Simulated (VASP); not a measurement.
# LuBiF6 (Fm-3m) in VASP: single point with r2SCAN+rVV10

Aim: the single point of LuBiF6 with r2SCAN+rVV10.

Program: VASP 6.6.1. These are calculated values, not measurements. Logs are shortened: lines on timing, memory, paths and dates and some standing lists are left out, and cuts for length are marked.

## 1. The cell of the first run

The structure is cubic, space group Fm-3m (No. 225). The conventional cell has a = 8.774 Å, b = 8.774 Å, c = 8.774 Å, α = 90.00°, β = 90.00°, γ = 90.00°. Within 2.8 Å of Lu (site symmetry m-3m) lie 6 F at 2.13 Å. Bi (site symmetry m-3m) has 6 F at 2.26 Å within 3.0 Å. F (site symmetry 4mm) has 1 Lu at 2.13 Å and 1 Bi at 2.26 Å within 2.8 Å.

## 2. Single point, r2SCAN+rVV10

POSCAR

```
LuBiF6
1.0
   -3.1020702661      3.1020702661      4.3870170301
    3.1020702661     -3.1020702661      4.3870170301
    3.1020702661      3.1020702661     -4.3870170301
Lu Bi F
1 1 6
Direct
    0.5000000000      0.5000000000      0.0000000000
    0.0000000000      0.0000000000      0.0000000000
    0.2574916585      0.2574916585      0.5149833170
    0.2574916585      0.7425083415      0.0000000000
    0.7425083415      0.7425083415      0.4850166830
    0.2574935927      0.2574935927      0.0000000000
    0.7425064073      0.7425064073      0.0000000000
    0.7425083415      0.2574916585      0.0000000000
```

INCAR.step1

```
SYSTEM = LuBiF6
ALGO     = Normal         ! electronic algorithm
EDIFF    = 1E-5           ! SCF threshold, eV
ENCUT    = 660            ! plane-wave cutoff, eV
GGA      = PE             ! functional
GGA_COMPAT= .FALSE.      
ISMEAR   = -1             ! smearing method
LASPH    = .TRUE.         ! aspherical terms in the spheres
LCHARG   = .FALSE.        ! write CHGCAR
LREAL    = .FALSE.        ! projectors in reciprocal space
LWAVE    = .TRUE.         ! write WAVECAR
NBANDS   = 51             ! bands
NELM     = 120            ! most SCF steps
PREC     = Accurate       ! precision mode
SIGMA    = 0.03           ! smearing width, eV
```

INCAR.step2

```
SYSTEM = LuBiF6
ALGO     = Normal         ! electronic algorithm
BPARAM   = 11.95        
CPARAM   = 0.0093       
EDIFF    = 1E-6           ! SCF threshold, eV
ENCUT    = 660            ! plane-wave cutoff, eV
GGA_COMPAT= .FALSE.      
ISIF     = 2              ! what is computed and relaxed
ISMEAR   = -1             ! smearing method
ISTART   = 1            
IVDW_NL  = 2            
LASPH    = .TRUE.         ! aspherical terms in the spheres
LCHARG   = .FALSE.        ! write CHGCAR
LMIXTAU  = .TRUE.       
LREAL    = .FALSE.        ! projectors in reciprocal space
LUSE_VDW = .TRUE.       
LWAVE    = .FALSE.        ! write WAVECAR
METAGGA  = R2SCAN         ! meta-GGA
NBANDS   = 51             ! bands
NELM     = 120            ! most SCF steps
PREC     = Accurate       ! precision mode
SIGMA    = 0.03           ! smearing width, eV
```

KPOINTS

```
k-points
0
G
  6 6 6
  0 0 0
```

Potentials or basis: VASP PAW PBE potentials, release 64 (Lu, Bi_d, F).

Command:

```
$ cat potpaw_PBE.64/Lu/POTCAR potpaw_PBE.64/Bi_d/POTCAR potpaw_PBE.64/F/POTCAR > POTCAR
$ cp INCAR.step1 INCAR
$ mpirun -np 1 vasp_std > vasp.out
$ cp INCAR.step2 INCAR
$ mpirun -np 1 vasp_std > vasp.out
```

OUTCAR:

```text
SYSTEM = LuBiF6
   BPARAM = 11.95
   EDIFF = 1E-6
   ENCUT = 660
   ISIF = 2
   ISMEAR = -1
   ISTART = 1
   IVDW_NL = 2
   LASPH = .TRUE.
   LREAL = .FALSE.
   METAGGA = R2SCAN
   NELM = 120
   PREC = Accurate

 ion  position               nearest neighbor table
   1  0.500  0.500  0.000-   6 2.13   7 2.13   5 2.13   3 2.13   4 2.13   8 2.13
   2  0.000  0.000  0.000-   3 2.26   4 2.26   8 2.26   5 2.26   6 2.26   7 2.26
   3  0.257  0.257  0.515-   1 2.13   2 2.26
   4  0.257  0.743  0.000-   1 2.13   2 2.26
   5  0.743  0.743  0.485-   1 2.13   2 2.26
   6  0.257  0.257  0.000-   1 2.13   2 2.26
   7  0.743  0.743  0.000-   1 2.13   2 2.26
   8  0.743  0.257  0.000-   1 2.13   2 2.26

  LATTYP: Found a face centered cubic cell.
 ALAT       =     8.7740068719

  Lattice vectors:

 A1 = (   3.1020702661,  -3.1020702661,  -4.3870170301)
 A2 = (   3.1020702661,   3.1020702661,  -4.3870170301)
 A3 = (   6.2041405322,   0.0000000000,   0.0000000000)

Analysis of symmetry for initial positions (statically):
=====================================================================
 Subroutine PRICEL returns:
 Original cell was already a primitive cell.

 Routine SETGRP: Setting up the symmetry group for a
 face centered cubic supercell.

 Subroutine GETGRP returns: Found 48 space group operations
 (whereof 48 operations were pure point group operations)
 out of a pool of 48 trial point group operations.

The static configuration has the point symmetry O_h .

Analysis of symmetry for dynamics (positions and initial velocities):
=====================================================================
 Subroutine PRICEL returns:
 Original cell was already a primitive cell.

 Routine SETGRP: Setting up the symmetry group for a
 face centered cubic supercell.

 Subroutine GETGRP returns: Found 48 space group operations
 (whereof 48 operations were pure point group operations)
 out of a pool of 48 trial point group operations.

The dynamic configuration has the point symmetry O_h .

 Subroutine INISYM returns: Found 48 space group operations
 (whereof 48 operations are pure point group operations),
 and found     1 'primitive' translations

----------------------------------------------------------------------------------------

                                     Primitive cell

  volume of cell :     168.8623

  direct lattice vectors                    reciprocal lattice vectors
    -3.102070266  3.102070266  4.387017030     0.000000000  0.161182680  0.113972660
     3.102070266 -3.102070266  4.387017030     0.161182680  0.000000000  0.113972660
     3.102070266  3.102070266 -4.387017030     0.161182680  0.161182680  0.000000000

  length of vectors
     6.204159757  6.204159757  6.204159757     0.197407253  0.197407253  0.227946733

  position of ions in fractional coordinates (direct lattice)
     0.500000000  0.500000000  0.000000000
     0.000000000  0.000000000  0.000000000
     0.257491659  0.257491659  0.514983317
     0.257491659  0.742508341  0.000000000
     0.742508341  0.742508341  0.485016683
     0.257493593  0.257493593  0.000000000
     0.742506407  0.742506407  0.000000000
     0.742508341  0.257491659  0.000000000

  ion indices of the primitive-cell ions
   primitive index   ion index
                 1           1
                 2           2
                 3           3
                 4           4
                 5           5
                 6           6
                 7           7
                 8           8

----------------------------------------------------------------------------------------

 KPOINTS: k-points

Automatic generation of k-mesh.
 Grid dimensions read from file:
 generate k-points for:    6    6    6

 Generating k-lattice:

  Cartesian coordinates                     Fractional coordinates (reciprocal lattice)
     0.000000000  0.026863780  0.018995443     0.166666667 -0.000000000  0.000000000
     0.026863780  0.000000000  0.018995443    -0.000000000  0.166666667  0.000000000
     0.026863780  0.026863780  0.000000000     0.000000000  0.000000000  0.166666667

  Length of vectors
     0.032901209  0.032901209  0.037991122

  Shift w.r.t. Gamma in fractional coordinates (k-lattice)
     0.000000000  0.000000000  0.000000000

 Subroutine IBZKPT returns following result:
 ===========================================

 Found     16 irreducible k-points:

 Following reciprocal coordinates:
            Coordinates               Weight
  0.000000  0.000000  0.000000      1.000000
  0.166667  0.000000  0.000000      8.000000
  0.333333  0.000000 -0.000000      8.000000
  0.500000  0.000000 -0.000000      4.000000
  0.166667  0.166667  0.000000     12.000000
  0.333333  0.166667 -0.000000     24.000000
[... 8 lines left out ...]
  0.333333  0.166667  0.166667     24.000000
  0.333333  0.333333  0.166667     12.000000
   k-points           NKPTS =     16   k-points in BZ     NKDIM =     16   number of bands    NBANDS=     51
   number of dos      NEDOS =    301   number of ions     NIONS =      8
   total plane-waves  NPLWV = 157464
   dimension x,y,z NGX =    54 NGY =   54 NGZ =   54
   dimension x,y,z NGXF=   108 NGYF=  108 NGZF=  108
   ions per type =               1   1   6
   NGX,Y,Z   is equivalent  to a cutoff of  14.47, 14.47, 14.47 a.u.
   NGXF,Y,Z  is equivalent  to a cutoff of  28.94, 28.94, 28.94 a.u.
 SYSTEM =  LuBiF6
   PREC   = accura    normal or accurate (medium, high low for compatibility)
   ISTART =      1    job   : 0-new  1-cont  2-samecut
   ICHARG =      0    charge: 1-file 2-atom 10-const
   ISPIN  =      1    spin polarized calculation?
   LNONCOLLINEAR =      F non collinear calculations
   LSORBIT =      F    spin-orbit coupling
   LASPH  =      T    aspherical Exc in radial PAW
   ENCUT  =  660.0 eV  48.51 Ry    6.96 a.u.  13.00 13.00 13.00*2*pi/ulx,y,z
   NELM   =    120;   NELMIN=  2; NELMDL=  0     # of ELM steps
   EDIFF  = 0.1E-05   stopping-criterion for ELM
   LREAL  =      F    real-space projection
   EDIFFG = 0.1E-04   stopping-criterion for IOM
   NSW    =      0    number of steps for IOM
   IBRION =     -1    ionic relax: 0-MD 1-quasi-New 2-CG
   NFREE  =      0    steps in history (QN), initial steepest desc. (CG)
   ISIF   =      2    stress and relaxation
   ISYM   =      2    0-nonsym 1-usesym 2-fastsym
   POTIM  = 0.5000    time-step for ionic-motion
   TEBEG  =    0.0;   TEEND  =   0.0 temperature during run
   PSTRESS=    0.0 pullay stress
   NELECT =      82.0000    total number of electrons
   NUPDOWN=      -1.0000    fix difference up-down
   EMIN   =  10.00;   EMAX   =-10.00  energy-range for DOS
   EFERMI =   0.00;   METHOD = LEGACY
   ISMEAR =    -1;   SIGMA  =   0.03  broadening in eV -4-tet -1-fermi 0-gaus
   EFERMI_NEDOS =   21; number of points for ismear=-14 and -15
   IALGO  =     38    algorithm
   IMIX   =      4    mixing-type and parameters
     AMIX     =   0.40;   BMIX     =  1.00
     AMIX_MAG =   1.60;   BMIX_MAG =  1.00
  volume/ion in A,a.u.               =      21.11       142.44
  Fermi-wavevector in a.u.,A,eV,Ry     =   1.286773  2.431648 22.528318  1.655785
  Thomas-Fermi vector in A             =   2.418827
   LORBIT       =      0    0 simple, 1 ext, 2 COOP (PROOUT), +10 PAW based schemes
   METAGGA = R2SCAN    functional components
   LHFCALC =     F    Hartree Fock is set to
   AEXX    =    0.0000 exact exchange contribution
   IVDW_NL    =     2    kernel type
   BPARAM     =11.9500
   IVDW    =     0    specifies the selected vdW correction
   LEPSILON=     F    determine dielectric tensor
   LRPA    =     F    only Hartree local field effects (RPA)
 non-spin polarized calculation
  energy-cutoff  :      660.00
  volume of cell :      168.86
 maximum number of plane-waves:      6532
 NGX is ok and might be reduce to    54
   NGX = 25   NGY = 25   NGZ = 25

 number of electron      82.0000003 magnetization

 Free energy of the ion-electron system (eV)
  ---------------------------------------------------
  ext. energy  EPLUGINS =         0.00000000
  ---------------------------------------------------
  free energy    TOTEN  =      -139.32280295 eV

  energy without entropy =     -139.32280295  energy(sigma->0) =     -139.32280295

 E-fermi :  -1.5905     XC(G=0):  -8.1451

 val. band max:       -2.3139266889   @ k =   0.5000   0.0000  -0.0000
 cond. band min:       3.3394866298   @ k =   0.5000   0.0000  -0.0000
 fundamental gap:      5.6534133188
 Fermi energy:        -1.5904727960

 k-point     1 :       0.0000    0.0000    0.0000
  band No.  band energies     occupation
      1     -56.6594      2.00000
      2     -27.4274      2.00000
      3     -27.4274      2.00000
      4     -27.4274      2.00000
      5     -25.4730      2.00000
      6     -25.4728      2.00000
[... 43 lines left out ...]
     50       9.4574      0.00000
     51       9.4575      0.00000

 k-point     2 :       0.1667    0.0000    0.0000
  band No.  band energies     occupation
      1     -56.6594      2.00000
      2     -27.4339      2.00000
      3     -27.4339      2.00000
      4     -27.4336      2.00000
      5     -25.4062      2.00000
      6     -25.4060      2.00000
[... 43 lines left out ...]
     50       9.4812      0.00000
     51       9.4812      0.00000

 k-point     3 :       0.3333    0.0000   -0.0000
  band No.  band energies     occupation
      1     -56.6594      2.00000
      2     -27.4466      2.00000
      3     -27.4465      2.00000
      4     -27.4457      2.00000
      5     -25.2184      2.00000
      6     -25.2181      2.00000
[... 43 lines left out ...]
     50       9.3935      0.00000
     51       9.3936      0.00000
[... 595 lines left out ...]
 k-point    15 :       0.3333    0.1667    0.1667
  band No.  band energies     occupation
      1     -56.6594      2.00000
      2     -27.4523      2.00000
      3     -27.4352      2.00000
      4     -27.4349      2.00000
      5     -25.4377      2.00000
      6     -25.2551      2.00000
[... 43 lines left out ...]
     50       8.0392      0.00000
     51       8.6426      0.00000

 k-point    16 :       0.3333    0.3333    0.1667
  band No.  band energies     occupation
      1     -56.6594      2.00000
      2     -27.4465      2.00000
      3     -27.4294      2.00000
      4     -27.4288      2.00000
      5     -25.5051      2.00000
      6     -25.3476      2.00000
[... 43 lines left out ...]
     50       7.4402      0.00000
     51       8.5013      0.00000

------------------------ aborting loop because EDIFF is reached ----------------------------------------

  FORCE on cell =-STRESS in cart. coord.  units (eV):
  Direction    XX          YY          ZZ          XY          YZ          ZX
  --------------------------------------------------------------------------------------
  -------------------------------------------------------------------------------------
  Total        0.4172297      0.4172297      0.4172348      0.0000000     -0.0000000      0.0000000
  in kB        3.9587054      3.9587054      3.9587545      0.0000000     -0.0000000      0.0000000
  external PRESSURE =       3.9587218 kB  Pullay stress =       0.0000000 kB

 VOLUME and BASIS-vectors are now :
 -----------------------------------------------------------------------------
  energy-cutoff  :      660.00
  volume of cell :      168.86
      direct lattice vectors                 reciprocal lattice vectors
    -3.102070266  3.102070266  4.387017030     0.000000000  0.161182680  0.113972660
     3.102070266 -3.102070266  4.387017030     0.161182680  0.000000000  0.113972660
     3.102070266  3.102070266 -4.387017030     0.161182680  0.161182680  0.000000000

 POSITION                                       TOTAL-FORCE (eV/Angst)
 -----------------------------------------------------------------------------------
      0.00000      0.00000      4.38702        -0.000000      0.000000     -0.000000
      0.00000      0.00000      0.00000        -0.000000      0.000000     -0.000000
      1.59751      1.59751      0.00000        -0.052205     -0.052205      0.000000
      1.50456     -1.50456      4.38702         0.052205     -0.052205     -0.000000
      1.50456      1.50456      4.38702         0.052205      0.052205     -0.000000
      0.00000      0.00000      2.25926        -0.000000     -0.000000     -0.073829
      0.00000      0.00000      6.51478        -0.000000     -0.000000      0.073829
     -1.50456      1.50456      4.38702        -0.052205      0.052205     -0.000000
 -----------------------------------------------------------------------------------
    total drift:                                0.000000      0.000000     -0.000000

  FREE ENERGIE OF THE ION-ELECTRON SYSTEM (eV)
  ---------------------------------------------------
  free  energy   TOTEN  =      -139.3228029481 eV

  energy  without entropy=     -139.3228029481  energy(sigma->0) =     -139.32280295
```

It took 25 min on 1 thread of Intel Xeon 8259CL, shared host; peak memory 1.1 GiB.

What came out:

```yaml
Free_energy: -139.3228 eV
Pressure: 0.4 GPa
Largest_force: 0.074 eV/Å
Band_gap_on_the_k_mesh: 5.65 eV
```

Forces in eV/Å, atoms in the order of the input:
```
Lu   0.000  0.000  0.000
Bi   0.000  0.000  0.000
F   -0.052 -0.052  0.000
F    0.052 -0.052  0.000
F    0.052  0.052  0.000
F    0.000  0.000 -0.074
F    0.000  0.000  0.074
F   -0.052  0.052  0.000
```

Levels at points of the mesh, in eV from the valence-band top:
| k point | band 38 | band 39 | band 40 | band 41 | band 42 | band 43 | band 44 | band 45 |
| --- | --- | --- | --- | --- | --- | --- | --- | --- |
| (0.00, 0.00, 0.00) | -1.08 | -0.93 | -0.93 | -0.93 | 6.61 | 6.73 | 6.73 | 6.73 |
| (0.50, 0.00, 0.00) | -1.06 | -0.88 | -0.88 | 0.00 | 5.65 | 6.39 | 6.39 | 8.18 |
| (0.50, 0.50, 0.00) | -1.09 | -1.04 | -0.96 | -0.96 | 6.40 | 6.70 | 6.70 | 8.27 |

Caveat: the PAW data sets were made with another functional, which shifts forces and pressure a little; spin-orbit coupling is left out, which moves the levels of the heavy elements. A k mesh can miss the band edges.
